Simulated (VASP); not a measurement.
# NaH3 (C2/c) in VASP: relaxation of shape and atoms at fixed volume with PBE

Aim: the relaxation of shape and atoms at fixed volume of NaH3 with PBE.

Program: VASP 6.6.1. These are calculated values, not measurements. Logs are shortened: lines on timing, memory, paths and dates and some standing lists are left out, and cuts for length are marked.

## Step 1: The cell of the first run

Symmetry: C2/c, No. 15, monoclinic system. Conventional cell: a = 13.345 Å, b = 4.648 Å, c = 4.638 Å, α = 90.00°, β = 108.77°, γ = 90.00°. Within 3.3 Å of Na (site symmetry 2) lie 8 H at 2.32 to 3.20 Å and 4 Na at 3.28 Å. Within 1.0 Å of H (site symmetry 1) lie 1 H at 0.76 Å. Within 3.1 Å of H (site symmetry 2) lie 4 Na at 2.32 Å.

## Step 2: Relaxation of shape and atoms at fixed volume, PBE (17.03 Å³/atom)

INCAR reads:

```
SYSTEM = NaH3
PREC = Accurate
ENCUT = 500
EDIFF = 1E-7
ISMEAR = 0
SIGMA = 0.02
LREAL = .False.
LASPH = .True.
NELM = 120
ALGO = Normal
ISIF = 4
LWAVE = .False.
LCHARG = .False.
GGA = PE
IBRION = 2
NSW = 50
EDIFFG = -0.01
GGA_COMPAT = .False.
NELMIN = 4
```

KPOINTS reads:

```
regular mesh
0
Gamma
  6 6 6
  0 0 0
```

POSCAR reads:

```
NaH3
1.0
    6.6713972843     -2.3242326342      0.1099415769
    6.6713972843      2.3242326342      0.1099415769
   -1.5647923468      0.0000000000      4.3665509756
Na H
2 6
Direct
    0.2498919278      0.7501080722      0.7500000000
    0.7501080722      0.2498919278      0.2500000000
    0.5472161387      0.9489056886      0.0636805800
    0.7498966320      0.2501033680      0.7500000000
    0.0510943114      0.4527838613      0.4363194200
    0.9489056886      0.5472161387      0.5636805800
    0.4527838613      0.0510943114      0.9363194200
    0.2501033680      0.7498966320      0.2500000000
```

Potentials or basis: VASP PAW PBE potentials, release 64 (Na_pv, H).

Run with:

```console
$ cat potpaw_PBE.64/Na_pv/POTCAR potpaw_PBE.64/H/POTCAR > POTCAR
$ mpirun -np 1 vasp_std > vasp.out
```

OUTCAR:

```text
SYSTEM = NaH3
   PREC = Accurate
   ENCUT = 500
   EDIFF = 1E-7
   ISMEAR = 0
   LREAL = .False.
   LASPH = .True.
   NELM = 120
   ISIF = 4
   GGA = PE
   IBRION = 2
   NSW = 50
   EDIFFG = -0.01
   NELMIN = 4

 ion  position               nearest neighbor table
   1  0.250  0.750  0.750-
   2  0.750  0.250  0.250-
   3  0.547  0.949  0.064-   7 0.76
   4  0.750  0.250  0.750-
   5  0.051  0.453  0.436-   6 0.76
   6  0.949  0.547  0.564-   5 0.76
   7  0.453  0.051  0.936-   3 0.76
   8  0.250  0.750  0.250-

  LATTYP: Found a base centered monoclinic cell.
 ALAT       =    13.3446062325
 B/A-ratio  =     0.3483403847
 C/A-ratio  =     0.3475908766
 COS(beta)  =    -0.3217942656

  Lattice vectors:

 A1 = (   6.6713972843,  -2.3242326342,   0.1099415769)
 A2 = (   6.6713972843,   2.3242326342,   0.1099415769)
 A3 = (  -1.5647923468,   0.0000000000,   4.3665509756)

Analysis of symmetry for initial positions (statically):
=====================================================================
 Subroutine PRICEL returns:
 Original cell was already a primitive cell.

 Routine SETGRP: Setting up the symmetry group for a
 base centered monoclinic supercell.

 Subroutine GETGRP returns: Found  4 space group operations
 (whereof  2 operations were pure point group operations)
 out of a pool of  4 trial point group operations.

The static configuration has the point symmetry S_2 .
 The point group associated with its full space group is C_2h.

Analysis of symmetry for dynamics (positions and initial velocities):
=====================================================================
 Subroutine PRICEL returns:
 Original cell was already a primitive cell.

 Routine SETGRP: Setting up the symmetry group for a
 base centered monoclinic supercell.

 Subroutine GETGRP returns: Found  4 space group operations
 (whereof  2 operations were pure point group operations)
 out of a pool of  4 trial point group operations.

The dynamic configuration has the point symmetry S_2 .
 The point group associated with its full space group is C_2h.

 Subroutine INISYM returns: Found  4 space group operations
 (whereof  2 operations are pure point group operations),
 and found     1 'primitive' translations

----------------------------------------------------------------------------------------

[... 118 lines left out ...]
   EFERMI =   0.00;   METHOD = LEGACY
   ISMEAR =     0;   SIGMA  =   0.02  broadening in eV -4-tet -1-fermi 0-gaus
   EFERMI_NEDOS =   21; number of points for ismear=-14 and -15
   IALGO  =     38    algorithm
   IMIX   =      4    mixing-type and parameters
     AMIX     =   0.40;   BMIX     =  1.00
     AMIX_MAG =   1.60;   BMIX_MAG =  1.00
  volume/ion in A,a.u.               =      17.03       114.90
  Fermi-wavevector in a.u.,A,eV,Ry     =   0.863663  1.632086 10.148764  0.745913
  Thomas-Fermi vector in A             =   1.981645
   LORBIT       =      0    0 simple, 1 ext, 2 COOP (PROOUT), +10 PAW based schemes
   GGA     = PE    functional components
   LHFCALC =     F    Hartree Fock is set to
   AEXX    =    0.0000 exact exchange contribution
   IVDW    =     0    specifies the selected vdW correction
   LEPSILON=     F    determine dielectric tensor
   LRPA    =     F    only Hartree local field effects (RPA)
 conjugate gradient relaxation of ions
 non-spin polarized calculation
 Gauss-broadening in eV      SIGMA  =   0.02
  energy-cutoff  :      500.00
  volume of cell :      136.21
 maximum number of plane-waves:      3479
 NGX is ok and might be reduce to    54

--------------------------------------- Ionic step        1  -------------------------------------------

 number of electron      20.0000004 magnetization

 Free energy of the ion-electron system (eV)
  ---------------------------------------------------
  ext. energy  EPLUGINS =         0.00000000
  ---------------------------------------------------
  free energy    TOTEN  =       -23.26053882 eV

  energy without entropy =      -23.26053882  energy(sigma->0) =      -23.26053882

------------------------ aborting loop because EDIFF is reached ----------------------------------------

  FORCE on cell =-STRESS in cart. coord.  units (eV):
  Direction    XX          YY          ZZ          XY          YZ          ZX
  --------------------------------------------------------------------------------------
  -------------------------------------------------------------------------------------
  Total       -0.3153272     -0.7679146     -0.8142181      0.0000000      0.0000000      0.2369770
  in kB       -3.7089399     -9.0323624     -9.5769930      0.0000000      0.0000000      2.7873697
  external PRESSURE =      -7.4394318 kB  Pullay stress =       0.0000000 kB
[... 281 lines left out ...]
--------------------------------------- Ionic step        8  -------------------------------------------

 number of electron      20.0000014 magnetization

 Free energy of the ion-electron system (eV)
  ---------------------------------------------------
  ext. energy  EPLUGINS =         0.00000000
  ---------------------------------------------------
  free energy    TOTEN  =       -23.26799198 eV

  energy without entropy =      -23.26799198  energy(sigma->0) =      -23.26799198

 E-fermi :  -1.8957     XC(G=0):  -5.7424

 val. band max:       -2.0067136099   @ k =   0.0000   0.0000   0.0000
 cond. band min:       0.8467311894   @ k =   0.0000   0.0000   0.0000
 fundamental gap:      2.8534447993
 Fermi energy:        -1.8956559863

 k-point     1 :       0.0000    0.0000    0.0000
  band No.  band energies     occupation
      1     -24.9605      2.00000
      2     -24.9447      2.00000
      3     -24.8672      2.00000
      4     -24.8661      2.00000
      5     -24.8018      2.00000
      6     -24.8011      2.00000
      7      -9.3120      2.00000
      8      -8.1495      2.00000
      9      -4.5871      2.00000
     10      -2.0067      2.00000
     11       0.8467      0.00000
     12       3.1197      0.00000
     13       3.5703      0.00000
     14       4.2600      0.00000
[... 401 lines left out ...]
      2     -24.9490      2.00000
      3     -24.8689      2.00000
      4     -24.8408      2.00000
      5     -24.8312      2.00000
      6     -24.8029      2.00000
      7      -8.9743      2.00000
      8      -8.4621      2.00000
      9      -3.8880      2.00000
     10      -2.7153      2.00000
     11       1.7719      0.00000
     12       2.0560      0.00000
     13       2.7192      0.00000
     14       2.9851      0.00000
     15       4.1913      0.00000

 [... further k-points ...]
[... 5 lines left out ...]
  --------------------------------------------------------------------------------------
  -------------------------------------------------------------------------------------
  Total       -0.2470141     -0.2532167     -0.2477514      0.0000000      0.0000000      0.0012928
  in kB       -2.9054288     -2.9783842     -2.9141011      0.0000000      0.0000000      0.0152064
  external PRESSURE =      -2.9326380 kB  Pullay stress =       0.0000000 kB
[... 23 lines left out ...]
  FREE ENERGIE OF THE ION-ELECTRON SYSTEM (eV)
  ---------------------------------------------------
  free  energy   TOTEN  =       -23.2679919757 eV

  energy  without entropy=      -23.2679919757  energy(sigma->0) =      -23.26799198

 reached required accuracy - stopping structural energy minimisation
```

CONTCAR:

```text
NaH3
   1.00000000000000
     6.7979629248459750   -2.2988594161618505    0.1811775253193733
     6.7979629248459750    2.2988594161618505    0.1811775253193733
    -1.5470281156482577    0.0000000000000000    4.3169067307119988
  Na              H
     2     6
Direct
     0.2496937779629363    0.7503062220370638    0.7500000000000000
     0.7503062220370638    0.2496937779629363    0.2500000000000000
     0.5473211234064100    0.9488541177790485    0.0634740192576486
     0.7497542001360377    0.2502457998639623    0.7500000000000000
     0.0511458822209516    0.4526788765935898    0.4365259807423514
     0.9488541177790485    0.5473211234064100    0.5634740192576486
     0.4526788765935898    0.0511458822209516    0.9365259807423514
     0.2502457998639623    0.7497542001360377    0.2500000000000000

  0.00000000E+00  0.00000000E+00  0.00000000E+00
  0.00000000E+00  0.00000000E+00  0.00000000E+00
  0.00000000E+00  0.00000000E+00  0.00000000E+00
  0.00000000E+00  0.00000000E+00  0.00000000E+00
  0.00000000E+00  0.00000000E+00  0.00000000E+00
  0.00000000E+00  0.00000000E+00  0.00000000E+00
  0.00000000E+00  0.00000000E+00  0.00000000E+00
  0.00000000E+00  0.00000000E+00  0.00000000E+00
```

Wall time 13 min (1 thread of Intel Xeon Platinum 8488C (Sapphire Rapids), shared host); peak memory 0.37 GiB.

Results:

| Property | Result |
| --- | --- |
| Free energy | -23.2680 eV |
| Energy gained by relaxing | 0.9 meV/atom |
| Ionic steps | 8 |
| Pressure after relaxing | -0.3 GPa |
| Largest force after relaxing | 0.004 eV/Å |
| Band gap on the k mesh | 2.85 eV |

Forces on the atoms (eV/Å):
```
Na   0.000 -0.002  0.000
Na   0.000  0.002  0.000
H    0.002  0.001 -0.004
H    0.000  0.000  0.000
H   -0.002  0.001  0.004
H    0.002 -0.001 -0.004
H   -0.002 -0.001  0.004
H    0.000  0.000  0.000
```

Step by step:
```tsv
step	energy change (eV)	largest force (eV/Å)	pressure (GPa)	volume (Å³)
1	0.0000	0.3147	-0.74	136.21
2	0.0128	0.7901	-0.08	136.21
3	-0.0033	0.0146	-0.54	136.21
4	-0.0038	0.0135	-0.52	136.21
5	-0.0051	0.0101	-0.48	136.21
6	-0.0068	0.0035	-0.39	136.21
7	-0.0070	0.0112	-0.21	136.21
8	-0.0075	0.0042	-0.29	136.21
```

Final structure:
```
Na H
1.0
     6.79796   -2.29886    0.18118
     6.79796    2.29886    0.18118
    -1.54703    0.00000    4.31691
Na H
2 6
Direct
  0.24969 0.75031 0.75000
  0.75031 0.24969 0.25000
  0.54732 0.94885 0.06347
  0.74975 0.25025 0.75000
  0.05115 0.45268 0.43653
  0.94885 0.54732 0.56347
  0.45268 0.05115 0.93653
  0.25025 0.74975 0.25000
```
